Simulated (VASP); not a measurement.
## EuAl4Si2Rh: single point with PBE

Crystal: EuAl4Si2Rh.

```
CELL_PARAMETERS angstrom
4.18914 -4.18914 0.00000
4.18914 4.18914 0.00000
0.00000 0.00000 8.24915
ATOMIC_POSITIONS crystal
Eu 0.00000 0.00000 0.50000
Eu 0.50000 0.50000 0.50000
Al 0.25000 0.75000 0.16884
Al 0.75000 0.25000 0.16884
Al 0.75000 0.75000 0.16884
Al 0.25000 0.25000 0.16884
Al 0.25000 0.75000 0.83116
Al 0.75000 0.25000 0.83116
Al 0.75000 0.75000 0.83116
Al 0.25000 0.25000 0.83116
Si 0.00000 0.50000 0.35799
Si 0.50000 0.00000 0.35799
Si 0.00000 0.50000 0.64201
Si 0.50000 0.00000 0.64201
Rh 0.00000 0.00000 0.00000
Rh 0.50000 0.50000 0.00000
```

```
Program                : VASP 6.6.1
Task                   : single point
Functional             : PBE
Potentials or basis    : VASP PAW PBE potentials, release 64 (Eu, Al, Si, Rh_pv)
Cutoff                 : 520 eV
k mesh                 : 4 × 4 × 3, shifted
Occupations            : gaussian, width 0.05 eV
Spin                   : collinear spin, ferromagnetic start
Starting moments       : [7.38, 7.38, 0.0, 0.0, 0.0, 0.0, 0.0, 0.0, 0.0, 0.0, 0.0, 0.0, 0.0, 0.0, 0.0, 0.0] μB
Dipole correction      : no
Further INCAR settings : LREAL = Auto; ALGO = Normal; EDIFF = 1e-06; NBANDS = 70
```

The pressure is -0.1 GPa. The largest force is 0.085 eV/Å, the net moment is 13.60 μB per cell and the site moments are Eu +6.50; Al -0.00; Si -0.02; Rh -0.01 μB. The valence electrons inside the program's atomic spheres are Eu 14.76; Al 0.77; Si 1.69; Rh 14.12.

Forces in eV/Å, atoms in the order of the input:
```
Eu   0.000  0.000  0.000
Eu   0.000  0.000  0.000
Al   0.000  0.000 -0.055
Al   0.000  0.000 -0.055
Al   0.000  0.000 -0.055
Al   0.000  0.000 -0.055
Al   0.000  0.000  0.055
Al   0.000  0.000  0.055
Al   0.000  0.000  0.055
Al   0.000  0.000  0.055
Si   0.000  0.000  0.085
Si   0.000  0.000  0.085
Si   0.000  0.000 -0.085
Si   0.000  0.000 -0.085
Rh   0.000  0.000  0.000
Rh   0.000  0.000  0.000
```

Stress tensor (GPa, compression positive):
```
-0.22  0.00  0.00
 0.00 -0.22  0.00
 0.00  0.00  0.12
```

Levels at points of the mesh, in eV from the Fermi level:
Spin up:
| k point | band 55 | band 56 | band 57 | band 58 | band 59 | band 60 | band 61 | band 62 |
| --- | --- | --- | --- | --- | --- | --- | --- | --- |
| (0.12, 0.12, 0.00) | -0.43 | -0.42 | -0.40 | -0.39 | -0.27 | 0.22 | 0.44 | 0.80 |
Spin down:
```csv
k point,band 42,band 43,band 44,band 45,band 46,band 47,band 48,band 49
"(0.12, 0.12, 0.00)",-1.84,-1.28,-1.21,-0.86,-0.07,0.28,0.58,0.81
```

Run time: 18 min on 1 thread of Intel(R) Xeon(R) Platinum 8488C (Sapphire Rapids) (shared host), peak memory 0.58 GiB.

Caveat: spin-orbit coupling is left out, which moves the levels of the heavy elements; without U or exact exchange the f levels are misplaced, which can close gaps and shift moments and volumes. The state reached can hang on the start; a lower one may exist.
